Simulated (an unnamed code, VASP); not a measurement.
# Two plane-wave programs on Ta3Ag

```
Ta Ag
1.0
     4.42505    0.00000    0.00000
     0.00000    4.42505    0.00000
     0.00000    0.00000    3.65976
Ta Ag
3 1
Direct
  0.00000 0.50000 0.50000
  0.50000 0.00000 0.50000
  0.50000 0.50000 0.00000
  0.00000 0.00000 0.00000
```

Alike in both runs: task relaxation of cell and atoms; functional PBE; k mesh 10 × 10 × 12; occupations gaussian, width 0.1 eV; no spin polarisation.

```csv
,VASP,unnamed code
version,VASP 6.6.1,unnamed code
potentials or method,"VASP PAW PBE potentials, release 64 (Ta_pv, Ag)","scalar-relativistic, plane waves, PAW"
plane-wave cutoff (eV),600,420
valence electrons in the cell,44,58
```

```csv
,VASP,unnamed code,unnamed code less VASP
"gap on the k mesh at the Fermi level, each at its own relaxed structure (eV)",none,none,-
relaxed volume (Å³/atom),17.91,17.92,+0.004
relaxed length of the cell vector where the two differ most in proportion (Å),3.665,3.669,+0.0046
```

A gap of «none» marks a metal or a gap that the smearing closes. VASP's potentials hold 44 valence electrons a cell and the unnamed code's 58, so a difference there can come from the potentials and not from the codes.

Spin-orbit coupling is off throughout.

How long it took:

- unnamed code: 120 s of wall time on 1 thread of an Intel Xeon Platinum 8259CL (Skylake/Cascade Lake), started by `dft run input.yaml --threads 1 --pin off --max-ram 2560MiB --backend cpu --events-out ev --progress --plain --runs-dir out`.

Each run was timed once on a shared host, so it is rough. The unnamed code's time covers its whole relaxation, of 5 steps. The unnamed code was a development build. These times show the scale of the cost.
